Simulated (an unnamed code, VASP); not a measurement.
**Two plane-wave programs on SiMo5**

Contents of INCAR:

```
PREC = Accurate
ENCUT = 600
EDIFF = 1E-6
ISMEAR = 0
SIGMA = 0.2
LREAL = F
LASPH = T
NELM = 60
ALGO = Normal
ISIF = 3
LWAVE = F
LCHARG = F
GGA = PE
IBRION = 2
NSW = 36
EDIFFG = -0.08
```

KPOINTS

```
regular mesh
0
Gamma
  4 4 3
```

POSCAR

```
SiMo5
1.0
    4.5500000000      0.0000000000      0.0000000000
   -2.2750000000      3.9404155900      0.0000000000
    0.0000000000      0.0000000000      5.5800000000
Si Mo
1 5
Direct
    0.0000000000      0.0000000000      0.0000000000
    0.6666666700      0.3333333300      0.8333300000
    0.3333333300      0.6666666700      0.6666700000
    0.3333333300      0.6666666700      0.1666700000
    0.6666666700      0.3333333300      0.3333300000
    0.0000000000      0.0000000000      0.5000000000
```

Input for the unnamed code:

```yaml
crystal:
  lattice:
    - [4.55, 0.0, 0.0]
    - [-2.275, 3.94041559, 0.0]
    - [0.0, 0.0, 5.58]
  atoms:
    - { symbol: Si, position: [0.0, 0.0, 0.0] }
    - { symbol: Mo, position: [0.66666667, 0.33333333, 0.83333] }
    - { symbol: Mo, position: [0.33333333, 0.66666667, 0.66667] }
    - { symbol: Mo, position: [0.33333333, 0.66666667, 0.16667] }
    - { symbol: Mo, position: [0.66666667, 0.33333333, 0.33333] }
    - { symbol: Mo, position: [0.0, 0.0, 0.5] }
basis:
  ecutwfc: 420
kpoints:
  mp_grid: { grid: [4, 4, 3] }
hamiltonian:
  xc: pbe
scf:
  occupations: { method: gaussian, width: 0.2 }
  lower_state_search: "off"
output:
  forces: true
  stress: true
  eigenvalues: true
relax:
  adjacent_minimum: "off"
  f_tol: 0.08
  max_steps: 16
  cell: { stress_tol: 0.8 }
```

Alike in both runs: task relaxation of cell and atoms; functional PBE; k mesh 4 × 4 × 3; occupations gaussian, width 0.2 eV; no spin polarisation.

```csv
,VASP,unnamed code
version,VASP 6.6.1,unnamed code
potentials or method,"VASP PAW PBE potentials, release 64 (Si, Mo_sv)","scalar-relativistic, plane waves, PAW"
plane-wave cutoff (eV),600,420
valence electrons in the cell,74,74
```

|  | VASP | unnamed code | unnamed code less VASP |
| --- | --- | --- | --- |
| gap on the k mesh at the Fermi level, each at its own relaxed structure (eV) | none | none | - |
| relaxed volume (Å³/atom) | 15.24 | 15.18 | -0.058 |
| relaxed length of the cell vector where the two differ most in proportion (Å) | 4.425 | 4.417 | -0.0076 |

A gap of «none» marks a metal or a gap that the smearing closes.

The k mesh is coarse, so the values compare programs but aren't converged.

Time and hardware:

|  | unnamed code | VASP |
| --- | --- | --- |
| wall time | 15 s | not given |
| run on | 1 thread | 1 core |
| processor | Intel Xeon at 2.7 GHz | Intel Xeon 6975P-C (Granite Rapids) |
| launch command | `dft run input.yaml --threads 1 --pin off --max-ram 2560MiB --backend cpu --events-out ev --progress --plain --runs-dir out` | `mpirun -np 1 vasp_std > vasp.out` |

Each time is that of a single run on a shared host, so it is rough. The unnamed code's time covers its whole relaxation, of 5 steps. The unnamed code was a development build.
